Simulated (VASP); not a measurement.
Set up this calculation in VASP 6.6.1, as the native input.

```yaml
Task: single point
Functional: LDA
Potentials_or_basis: VASP PAW LDA potentials, release 64 (Ti_sv, Co)
Cutoff: 520 eV
k_mesh: 12 × 12 × 12
Occupations: fermi-dirac, width 0.15 eV
Spin: no spin polarisation
Dipole_correction: no
Further_INCAR_settings: ALGO = Fast; EDIFF = 1e-07; NBANDS = 28
```

The structure of TiCo3 lies in POSCAR:

```
TiCo3
1.0
    3.5173625410      0.0000000000      0.0000000000
    0.0000000000      3.5173625410      0.0000000000
    0.0000000000      0.0000000000      3.5173625410
Ti Co
1 3
Direct
    0.0000000000      0.0000000000      0.0000000000
    0.0000000000      0.5000000000      0.5000000000
    0.5000000000      0.0000000000      0.5000000000
    0.5000000000      0.5000000000      0.0000000000
```

These files were run (other wordings do the same):

INCAR

```
SYSTEM = TiCo3
ALGO = Fast
EDIFF = 1E-7
ENCUT = 520
ISIF = 2
ISMEAR = -1
LASPH = .True.
LCHARG = .False.
LREAL = .False.
LWAVE = .False.
NBANDS = 28
NELM = 80
PREC = Accurate
SIGMA = 0.15
```

KPOINTS

```
k-points
0
Gamma
  12 12 12
  0 0 0
```

Potentials or basis: VASP PAW LDA potentials, release 64 (Ti_sv, Co).

Command:

```console
$ cat potpaw_LDA.64/Ti_sv/POTCAR potpaw_LDA.64/Co/POTCAR > POTCAR
$ mpirun -np 1 vasp_std > vasp.out
```

Results of the run:

```yaml
Pressure: -5.2 GPa
Band_gap_on_the_k_mesh: zero (an odd number of electrons rules out a gap without spin polarisation)
```

Caveat: the cell stands under tension; the run has no spin polarisation.

Wall time 3.6 min on 1 thread of Intel(R) Xeon(R) Platinum 8488C (Sapphire Rapids), with other jobs on the host, peak memory 0.21 GiB.
